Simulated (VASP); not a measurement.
# Os (Im-3m) in VASP: a series of runs, part 2 of 2

VASP 6.6.1.

### Step 4. Single point, r2SCAN, non-collinear spin, zero start, spin-orbit coupling

Input file POSCAR:

```
Os
1.0
   -1.5356926492      1.5356926492      1.5356926492
    1.5356926492     -1.5356926492      1.5356926492
    1.5356926492      1.5356926492     -1.5356926492
Os
1
Direct
    0.0000000000      0.0000000000      0.0000000000
```

Input file INCAR.step1:

```
ALGO = Normal ; EDIFF = 1E-4
ENCUT = 520 ; GGA = PE
GGA_COMPAT = False ; ISMEAR = -1
LASPH = True ; LCHARG = False
LMAXMIX = 4 ; LNONCOLLINEAR = True
LREAL = False ; LSORBIT = True
LWAVE = True ; MAGMOM = 0 0 0
NBANDS = 19 ; NELM = 150
PREC = Accurate ; SIGMA = 0.1
```

Input file INCAR.step2:

```
ALGO = Normal ; EDIFF = 1E-6
ENCUT = 520 ; GGA_COMPAT = False
ISIF = 2 ; ISMEAR = -1
ISTART = 1 ; LASPH = True
LCHARG = False ; LMAXMIX = 4
LMIXTAU = True ; LNONCOLLINEAR = True
LORBIT = 11 ; LORBMOM = True
LREAL = False ; LSORBIT = True
LWAVE = False ; MAGMOM = 0 0 0
METAGGA = R2SCAN ; NBANDS = 19
NELM = 150 ; PREC = Accurate
SIGMA = 0.1
```

Input file KPOINTS:

```
k-points
0
Gamma
  14 14 14
```

Potentials or basis: VASP PAW PBE potentials, release 64 (Os).

Command:

```console
$ cat potpaw_PBE.64/Os/POTCAR > POTCAR
$ cp INCAR.step1 INCAR
$ mpirun -np 1 vasp_ncl > vasp.out
$ cp INCAR.step2 INCAR
$ mpirun -np 1 vasp_ncl > vasp.out
```

OUTCAR:

```text
EDIFF = 1E-6
   ENCUT = 520
   ISIF = 2
   ISMEAR = -1
   ISTART = 1
   LASPH = True
   LNONCOLLINEAR = True
   LORBIT = 11
   LREAL = False
   LSORBIT = True
   METAGGA = R2SCAN
   NELM = 150
   PREC = Accurate

 ion  position               nearest neighbor table
   1  0.000  0.000  0.000-

  LATTYP: Found a body centered cubic cell.
 ALAT       =     3.0713852984

  Lattice vectors:

 A1 = (  -1.5356926492,   1.5356926492,   1.5356926492)
 A2 = (   1.5356926492,  -1.5356926492,   1.5356926492)
 A3 = (   1.5356926492,   1.5356926492,  -1.5356926492)

Analysis of symmetry for initial positions (statically):
=====================================================================
 Subroutine PRICEL returns:
 Original cell was already a primitive cell.

 Routine SETGRP: Setting up the symmetry group for a
 body centered cubic supercell.

 Subroutine GETGRP returns: Found 48 space group operations
 (whereof 48 operations were pure point group operations)
 out of a pool of 48 trial point group operations.

The static configuration has the point symmetry O_h .

Analysis of symmetry for dynamics (positions and initial velocities):
=====================================================================
[... 736 lines left out ...]
  free  energy   TOTEN  =       -52.4537283058 eV

  energy  without entropy=      -52.4154152501  energy(sigma->0) =      -52.43457178

 orbital moment (x)

 # of ion     p       d       tot
 ----------------------------------------
  1         0.000   0.000   0.000
 ----------------------------------------
            0.000   0.000   0.000

 orbital moment (y)

 # of ion     p       d       tot
 ----------------------------------------
  1         0.000  -0.000  -0.000
 ----------------------------------------
            0.000  -0.000  -0.000

 orbital moment (z)

 # of ion     p       d       tot
 ----------------------------------------
  1         0.000   0.000   0.000
 ----------------------------------------
            0.000   0.000   0.000

 Spin-Orbit-Coupling matrix elements

 Ion:    1  E_soc:     -0.7095645
 l=   1
     0.0000000    -0.0395159    -0.0395159
    -0.0395159     0.0000000    -0.0395159
    -0.0395159    -0.0395159     0.0000000
 l=   2
     0.0000000    -0.0102442     0.0000000    -0.0102442    -0.0685006
    -0.0102442     0.0000000    -0.0513755    -0.0102442    -0.0171252
     0.0000000    -0.0513755     0.0000000    -0.0513755     0.0000000
    -0.0102442    -0.0102442    -0.0513755     0.0000000    -0.0171252
    -0.0685006    -0.0171252     0.0000000    -0.0171252     0.0000000
 l=   3
     0.0000000     0.0000000     0.0000000     0.0000000     0.0000000     0.0000000     0.0000000
     0.0000000     0.0000000     0.0000000     0.0000000     0.0000000     0.0000000     0.0000000
     0.0000000     0.0000000     0.0000000     0.0000000     0.0000000     0.0000000     0.0000000
     0.0000000     0.0000000     0.0000000     0.0000000     0.0000000     0.0000000     0.0000000
     0.0000000     0.0000000     0.0000000     0.0000000     0.0000000     0.0000000     0.0000000
     0.0000000     0.0000000     0.0000000     0.0000000     0.0000000     0.0000000     0.0000000
     0.0000000     0.0000000     0.0000000     0.0000000     0.0000000     0.0000000     0.0000000

 total charge

# of ion       s       p       d       tot
------------------------------------------
    1        0.630   0.718   6.011   7.358

 magnetization (x)

# of ion       s       p       d       tot
------------------------------------------
    1        0.000  -0.000   0.000   0.000

 magnetization (y)

# of ion       s       p       d       tot
------------------------------------------
    1       -0.000  -0.000  -0.000  -0.000

 magnetization (z)

# of ion       s       p       d       tot
------------------------------------------
    1        0.000  -0.000   0.000   0.000
```

OUTCAR.step1:

```text
EDIFF = 1E-4
   ENCUT = 520
   GGA = PE
   ISMEAR = -1
   LASPH = True
   LNONCOLLINEAR = True
   LREAL = False
   LSORBIT = True
[... 787 lines left out ...]
     0.0000000     0.0000000     0.0000000     0.0000000     0.0000000     0.0000000     0.0000000
     0.0000000     0.0000000     0.0000000     0.0000000     0.0000000     0.0000000     0.0000000
     0.0000000     0.0000000     0.0000000     0.0000000     0.0000000     0.0000000     0.0000000
     0.0000000     0.0000000     0.0000000     0.0000000     0.0000000     0.0000000     0.0000000
     0.0000000     0.0000000     0.0000000     0.0000000     0.0000000     0.0000000     0.0000000

=======================================================================

 ========================================================
```

Wall time 5.3 min (1 thread of Oxide Virtual Turin-like, shared host); peak memory 0.17 GiB.

Results:

| Item | Value |
| --- | --- |
| Free energy | -52.4537 eV |
| Pressure | 2.0 GPa |
| Net moment | 0.00 μB per cell |
| Valence electrons inside the program's atomic spheres | Os 7.36 |

Moments on the atoms (μB; x, y, z):
```
Os  0.00 0.00 0.00
```

Caveat: the PAW data sets were made with another functional, which shifts forces and pressure a little.

### Step 5. Overview

```csv
task,spin,cell,k mesh,cutoff (eV),gap on the mesh (eV),pressure (GPa)
single point,off,"a = 2.660 Å, angles 109.5°, 1 atom",24 × 24 × 24,520,none,1.1
relaxation of cell and atoms,off,"relaxed from a = 2.629 Å, angles 109.5°, 1 atom",14 × 14 × 14,600,none,-0.1
single point,"non-collinear, zero start, SOC","a = 2.660 Å, angles 109.5°, 1 atom",14 × 14 × 14,520,-,2.0
```

Alike in all rows: level r2SCAN; potentials or basis VASP PAW PBE potentials, release 64 (Os); smearing fermi-dirac 0.1 eV.

Caveats: the PAW data sets were made with another functional, which shifts forces and pressure a little; spin-orbit coupling is left out, which moves the levels of the heavy elements (at least some runs).

Absolute energies hang on the potentials; compare differences alone.
